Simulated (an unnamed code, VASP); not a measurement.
## K in VASP and in the unnamed code

```
K
1.0
    -2.55741    2.55741    2.55741
     2.55741   -2.55741    2.55741
     2.55741    2.55741   -2.55741
K
1
Cartesian
  0.0000 0.0000 0.0000
```

Alike in both runs: task single point; functional LDA; k mesh 15 × 15 × 15; occupations fermi-dirac, width 0.1 eV; no spin polarisation.

|  | VASP | unnamed code |
| --- | --- | --- |
| version | VASP 6.6.1 | unnamed code |
| potentials or method | VASP PAW LDA potentials, release 64 (K_sv), cutoff 520 eV | plane waves (420 eV) with PAW, scalar-relativistic |
| valence electrons in the cell | 9 | 9 |

```csv
,VASP,unnamed code,unnamed code less VASP
pressure (GPa),-0.2,-0.2,+0.02
```

LDA's correlation is that of Perdew and Zunger in VASP and of Perdew and Wang (1992) in the unnamed code.
